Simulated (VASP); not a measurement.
Here is a VASP 6.6.1 calculation.

The input INCAR:

```
SYSTEM = KAcS2
  PREC = Accurate
  ENCUT = 520
  EDIFF = 1E-6
  ISMEAR = 0
  SIGMA = 0.05
  LREAL = .FALSE.
  LASPH = .TRUE.
  NELM = 100
  ALGO = Normal
  ISIF = 2
  LWAVE = .FALSE.
  LCHARG = .FALSE.
  GGA = PS
  NBANDS = 24
```

KPOINTS

```
Automatic mesh
0
G
  6 6 6
  0 0 0
```

The input POSCAR:

```
KAcS2
1.0
    2.2851524514      1.3193333830      8.0148669611
   -2.2851524514      1.3193333830      8.0148669611
    0.0000000000     -2.6386667660      8.0148669611
K Ac S
1 1 2
Direct
    0.5000000000      0.5000000000      0.5000000000
    0.0000000000      0.0000000000      0.0000000000
    0.2691305782      0.2691305782      0.2691305782
    0.7308694218      0.7308694218      0.7308694218
```

Potentials or basis: VASP PAW PBE potentials, release 64 (K_sv, Ac, S).

The run is started by

```console
$ cat potpaw_PBE.64/K_sv/POTCAR potpaw_PBE.64/Ac/POTCAR potpaw_PBE.64/S/POTCAR > POTCAR
$ mpirun -np 1 vasp_std > vasp.out
```

Question: What does it give for the pressure?

Answer: -4.2 GPa.

Question: What does it give for the band gap on the k mesh?

Answer: 2.74 eV.

Question: Estimate the largest force.

Answer: 0.023 eV/Å.

Forces in eV/Å, atoms in the order of the input:
```
K    0.000  0.000  0.000
Ac   0.000  0.000  0.000
S    0.000  0.000 -0.023
S    0.000  0.000  0.023
```

Caveat: the cell stands under tension; the PAW data sets were made with another functional, which shifts forces and pressure a little; spin-orbit coupling is left out, which moves the levels of the heavy elements. A k mesh can miss the band edges.

The PBEsol single point behind this (4 atoms in its input) took 6.2 min (wall time) on one MPI rank of Intel Xeon Platinum 8259CL (Skylake/Cascade Lake). The host was shared, so the time is rough.
